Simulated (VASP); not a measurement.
Input of a VASP 6.6.1 run:

Contents of INCAR:

```
SYSTEM = CdTe
PREC = Accurate
ENCUT = 400
EDIFF = 1E-6
ISMEAR = 0
SIGMA = 0.05
LREAL = .FALSE.
LASPH = .TRUE.
NELM = 120
ALGO = Normal
ISIF = 2
LWAVE = .FALSE.
LCHARG = .FALSE.
LDIPOL = .TRUE.
IDIPOL = 3
DIPOL = 0.5 0.5 0.364
GGA = PE
IVDW = 12
NBANDS = 26
GGA_COMPAT = .FALSE.
NELMDL = -8
```

The input KPOINTS:

```
Automatic mesh
0
G
  6 6 1
  0 0 0
```

File POSCAR:

```
CdTe
1.0
    4.6795477151      0.0000000000      0.0000000000
   -2.3397738575      4.0526071995      0.0000000000
    0.0000000000      0.0000000000     18.5598975705
Cd Te
2 2
Direct
    0.3333333333      0.6666666667      0.2780109090
    1.0000000000      1.0000000000      0.4508105769
    0.6666666667      0.3333333333      0.2424582346
    0.6666666667      1.3333333333      0.4863568107
```

Potentials or basis: VASP PAW PBE potentials, release 64 (Cd, Te).

Run with:

```bash
$ cat potpaw_PBE.64/Cd/POTCAR potpaw_PBE.64/Te/POTCAR > POTCAR
$ mpirun -np 1 vasp_std > vasp.out
```

Predict the band gap on the k mesh.

0.97 eV (least direct gap 1.07 eV).

Predict the largest force.

0.009 eV/Å.

Forces on the atoms (eV/Å):
```
Cd   0.000  0.000  0.007
Cd   0.000  0.000 -0.007
Te   0.000  0.000 -0.009
Te   0.000  0.000  0.009
```

Caveat: the cell differs from its parent crystal (layers slid over each other, then relaxed in part); spin-orbit coupling is left out, which moves the levels of the heavy elements.

The PBE+D3(BJ) single point behind this (4 atoms in its input) took 82 s of wall time on one MPI rank of Intel Xeon (Emerald Rapids). The host was shared with other jobs.
